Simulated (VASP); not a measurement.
# MnHg (P4/mmm) in VASP: single point with PBE

Aim: the single point of MnHg with PBE.

Program: VASP 6.6.1. These are calculated values, not measurements. Logs are shortened: lines on timing, memory, paths and dates and some standing lists are left out, and cuts for length are marked.

**1. The cell of the first run**

The structure is tetragonal, space group P4/mmm (No. 123). Conventional cell: a = 3.288 Å, b = 3.288 Å, c = 3.313 Å, α = 90.00°, β = 90.00°, γ = 90.00°. Within 3.8 Å of Mn (site symmetry 4/mmm) lie 8 Hg at 2.85 Å and 6 Mn at 3.29 to 3.31 Å. Within 3.8 Å of Hg (site symmetry 4/mmm) lie 8 Mn at 2.85 Å and 6 Hg at 3.29 to 3.31 Å.

**2. Single point, PBE**

File INCAR:

```
ALGO     = Normal         # electronic algorithm
EDIFF    = 1E-7           # SCF threshold, eV
ENCUT    = 520            # plane-wave cutoff, eV
GGA      = PE             # functional
ISIF     = 2              # what is computed and relaxed
ISMEAR   = -1             # smearing method
LASPH    = True           # aspherical terms in the spheres
LCHARG   = False          # write CHGCAR
LREAL    = False          # projectors in reciprocal space
LWAVE    = False          # write WAVECAR
NBANDS   = 33             # bands
NELM     = 60             # most SCF steps
PREC     = Accurate       # precision mode
SIGMA    = 0.05           # smearing width, eV
```

File KPOINTS:

```
k-points
0
Gamma
  11 11 6
```

File POSCAR:

```
MnHg
1.0
    3.2880000000      0.0000000000      0.0000000000
    0.0000000000      3.2880000000      0.0000000000
    0.0000000000      0.0000000000      6.6260000000
Mn Hg
2 2
Direct
    0.5000000000      0.5000000000      0.2500000000
    0.5000000000      0.5000000000      0.7500000000
    0.0000000000      0.0000000000      0.0000000000
    0.0000000000      0.0000000000      0.5000000000
```

Potentials or basis: VASP PAW PBE potentials, release 64 (Mn_pv, Hg).

The run is started by

```console
> cat potpaw_PBE.64/Mn_pv/POTCAR potpaw_PBE.64/Hg/POTCAR > POTCAR
> mpirun -np 1 vasp_std > vasp.out
```

OUTCAR:

```text
EDIFF = 1E-7
   ENCUT = 520
   GGA = PE
   ISIF = 2
   ISMEAR = -1
   LASPH = True
   LREAL = False
   NELM = 60
   PREC = Accurate

 ion  position               nearest neighbor table
   1  0.500  0.500  0.250-   3 2.85   4 2.85   3 2.85   4 2.85   3 2.85   4 2.85   3 2.85   4 2.85

   2  0.500  0.500  0.750-   3 2.85   4 2.85   3 2.85   4 2.85   3 2.85   4 2.85   3 2.85   4 2.85

   3  0.000  0.000  0.000-   1 2.85   2 2.85   1 2.85   2 2.85   1 2.85   2 2.85   1 2.85   2 2.85
                             4 3.31   4 3.31
   4  0.000  0.000  0.500-   1 2.85   2 2.85   1 2.85   2 2.85   1 2.85   2 2.85   1 2.85   2 2.85
                             3 3.31   3 3.31
[... 7 lines left out ...]
 A1 = (   3.2880000000,   0.0000000000,   0.0000000000)
 A2 = (   0.0000000000,   3.2880000000,   0.0000000000)
 A3 = (   0.0000000000,   0.0000000000,   6.6260000000)

Analysis of symmetry for initial positions (statically):
=====================================================================
 Subroutine PRICEL returns following result:

  LATTYP: Found a simple tetragonal cell.
 ALAT       =     3.2880000000
 C/A-ratio  =     1.0076034063

  Lattice vectors:

 A1 = (   3.2880000000,   0.0000000000,   0.0000000000)
 A2 = (   0.0000000000,   3.2880000000,   0.0000000000)
 A3 = (   0.0000000000,   0.0000000000,   3.3130000000)

   2 primitive cells build up your supercell.

 Routine SETGRP: Setting up the symmetry group for a
 simple tetragonal supercell.

 Subroutine GETGRP returns: Found 16 space group operations
 (whereof 16 operations were pure point group operations)
 out of a pool of 16 trial point group operations.

The static configuration has the point symmetry D_4h.

Analysis of symmetry for dynamics (positions and initial velocities):
=====================================================================
 Subroutine PRICEL returns following result:

  LATTYP: Found a simple tetragonal cell.
 ALAT       =     3.2880000000
 C/A-ratio  =     1.0076034063

  Lattice vectors:

 A1 = (   3.2880000000,   0.0000000000,   0.0000000000)
 A2 = (   0.0000000000,   3.2880000000,   0.0000000000)
 A3 = (   0.0000000000,   0.0000000000,   3.3130000000)

   2 primitive cells build up your supercell.

 Routine SETGRP: Setting up the symmetry group for a
 simple tetragonal supercell.

 Subroutine GETGRP returns: Found 16 space group operations
[... 99 lines left out ...]
   LSORBIT =      F    spin-orbit coupling
   LASPH  =      T    aspherical Exc in radial PAW
   ENCUT  =  520.0 eV  38.22 Ry    6.18 a.u.   6.11  6.11 12.32*2*pi/ulx,y,z
   NELM   =     60;   NELMIN=  2; NELMDL= -5     # of ELM steps
   EDIFF  = 0.1E-06   stopping-criterion for ELM
   LREAL  =      F    real-space projection
   EDIFFG = 0.1E-05   stopping-criterion for IOM
   NSW    =      0    number of steps for IOM
   IBRION =     -1    ionic relax: 0-MD 1-quasi-New 2-CG
   NFREE  =      0    steps in history (QN), initial steepest desc. (CG)
   ISIF   =      2    stress and relaxation
   ISYM   =      2    0-nonsym 1-usesym 2-fastsym
   POTIM  = 0.5000    time-step for ionic-motion
   TEBEG  =    0.0;   TEEND  =   0.0 temperature during run
   PSTRESS=    0.0 pullay stress
   NELECT =      50.0000    total number of electrons
   NUPDOWN=      -1.0000    fix difference up-down
   EMIN   =  10.00;   EMAX   =-10.00  energy-range for DOS
   EFERMI =   0.00;   METHOD = LEGACY
   ISMEAR =    -1;   SIGMA  =   0.05  broadening in eV -4-tet -1-fermi 0-gaus
   EFERMI_NEDOS =   21; number of points for ismear=-14 and -15
   IALGO  =     38    algorithm
   IMIX   =      4    mixing-type and parameters
     AMIX     =   0.40;   BMIX     =  1.00
     AMIX_MAG =   1.60;   BMIX_MAG =  1.00
  volume/ion in A,a.u.               =      17.91       120.85
  Fermi-wavevector in a.u.,A,eV,Ry     =   1.452200  2.744260 28.693127  2.108885
  Thomas-Fermi vector in A             =   2.569610
   LORBIT       =      0    0 simple, 1 ext, 2 COOP (PROOUT), +10 PAW based schemes
   GGA     = PE    functional components
   LHFCALC =     F    Hartree Fock is set to
   AEXX    =    0.0000 exact exchange contribution
   IVDW    =     0    specifies the selected vdW correction
   LEPSILON=     F    determine dielectric tensor
   LRPA    =     F    only Hartree local field effects (RPA)
 non-spin polarized calculation
  energy-cutoff  :      520.00
  volume of cell :       71.63
 maximum number of plane-waves:      1952
   NGX = 13   NGY = 13   NGZ = 25

 number of electron      50.0000000 magnetization

 Free energy of the ion-electron system (eV)
  ---------------------------------------------------
  ext. energy  EPLUGINS =         0.00000000
  ---------------------------------------------------
  free energy    TOTEN  =       -14.20012391 eV

  energy without entropy =      -14.11380921  energy(sigma->0) =      -14.15696656

 E-fermi :   4.9160     XC(G=0): -11.8233

 val. band max:        4.9159967353   @ k =   0.2727   0.1818   0.3333
 cond. band min:       4.9261495964   @ k =   0.4545   0.2727   0.1667
 fundamental gap:      0.0101528611
 Fermi energy:         4.9160366634

 k-point     1 :       0.0000    0.0000    0.0000
  band No.  band energies     occupation
      1     -42.7505      2.00000
      2     -42.7323      2.00000
      3     -42.7310      2.00000
      4     -42.7310      2.00000
      5     -42.7300      2.00000
      6     -42.7300      2.00000
[... 853 lines left out ...]
     32      11.3050      0.00000
     33      12.0306      0.00000

 [... further k-points ...]

------------------------ aborting loop because EDIFF is reached ----------------------------------------

  FORCE on cell =-STRESS in cart. coord.  units (eV):
  Direction    XX          YY          ZZ          XY          YZ          ZX
  --------------------------------------------------------------------------------------
  -------------------------------------------------------------------------------------
  Total       -5.9396310     -5.9396310     -5.9719495      0.0000000      0.0000000      0.0000000
  in kB     -132.8479927   -132.8479927   -133.5708404      0.0000000      0.0000000      0.0000000
  external PRESSURE =    -133.0889419 kB  Pullay stress =       0.0000000 kB

 VOLUME and BASIS-vectors are now :
 -----------------------------------------------------------------------------
  energy-cutoff  :      520.00
  volume of cell :       71.63
      direct lattice vectors                 reciprocal lattice vectors
     3.288000000  0.000000000  0.000000000     0.304136253  0.000000000  0.000000000
     0.000000000  3.288000000  0.000000000     0.000000000  0.304136253  0.000000000
     0.000000000  0.000000000  6.626000000     0.000000000  0.000000000  0.150920616

 POSITION                                       TOTAL-FORCE (eV/Angst)
 -----------------------------------------------------------------------------------
      1.64400      1.64400      1.65650        -0.000000     -0.000000     -0.000000
      1.64400      1.64400      4.96950        -0.000000     -0.000000      0.000000
      0.00000      0.00000      0.00000         0.000000      0.000000      0.000000
      0.00000      0.00000      3.31300         0.000000      0.000000      0.000000
 -----------------------------------------------------------------------------------
    total drift:                                0.000000     -0.000000     -0.000000

  FREE ENERGIE OF THE ION-ELECTRON SYSTEM (eV)
  ---------------------------------------------------
  free  energy   TOTEN  =       -14.2001239148 eV

  energy  without entropy=      -14.1138092121  energy(sigma->0) =      -14.15696656
```

OSZICAR:

```text
N       E                     dE             d eps       ncg     rms          rms(c)
DAV:   1     0.545154876088E+03    0.54515E+03   -0.28142E+04  5624   0.175E+03
DAV:   2     0.103651034415E+02   -0.53479E+03   -0.51223E+03  5626   0.489E+02
DAV:   3    -0.159718904059E+02   -0.26337E+02   -0.25504E+02  6282   0.123E+02
DAV:   4    -0.163440051916E+02   -0.37211E+00   -0.37074E+00  5834   0.139E+01
DAV:   5    -0.163488761772E+02   -0.48710E-02   -0.48705E-02  6019   0.160E+00    0.150E+01
DAV:   6    -0.169448507478E+02   -0.59597E+00   -0.24887E+01  5733   0.410E+01    0.160E+01
DAV:   7    -0.143047323271E+02    0.26401E+01   -0.11767E+01  5833   0.337E+01    0.738E+00
DAV:   8    -0.142326608859E+02    0.72071E-01   -0.50031E-01  5617   0.499E+00    0.351E+00
DAV:   9    -0.142014585463E+02    0.31202E-01   -0.10542E-01  6008   0.299E+00    0.427E-01
DAV:  10    -0.142003461156E+02    0.11124E-02   -0.44162E-03  5612   0.693E-01    0.223E-01
DAV:  11    -0.142001111016E+02    0.23501E-03   -0.12527E-03  5881   0.255E-01    0.359E-02
DAV:  12    -0.142001216243E+02   -0.10523E-04   -0.13940E-04  5634   0.106E-01    0.404E-02
DAV:  13    -0.142001230708E+02   -0.14464E-05   -0.33565E-06  6016   0.156E-02    0.122E-02
DAV:  14    -0.142001238251E+02   -0.75434E-06   -0.12925E-06  5679   0.107E-02    0.266E-03
DAV:  15    -0.142001239148E+02   -0.89708E-07   -0.24851E-07  4560   0.365E-03
   1 F= -.14200124E+02 E0= -.14156967E+02  d E =-.863147E-01
```

stdout:

```text
POSCAR found type information on POSCAR MnHg
 POSCAR found :  2 types and       4 ions
 scaLAPACK will be used
 LDA part: xc-table for (Slater+PW92), standard interpolation
 POSCAR, INCAR and KPOINTS ok, starting setup
 FFT: planning ... GRIDC
 FFT: planning ... GRID_SOFT
 FFT: planning ... GRID
 WAVECAR not read
 entering main loop
```

It took 90 s on 1 thread of Oxide Virtual Turin-like, shared host; peak memory 0.26 GiB.

What came out:

- Free energy: -14.2001 eV
- Pressure: -13.3 GPa
- Band gap on the k mesh: zero (bands 25 and 26 overlap by 0.71 eV)

Caveat: the cell stands under tension; spin-orbit coupling is left out, which moves the levels of the heavy elements; the run has no spin polarisation. Spin polarisation is off, so any magnetic state and its effect on volume and gap are missing.
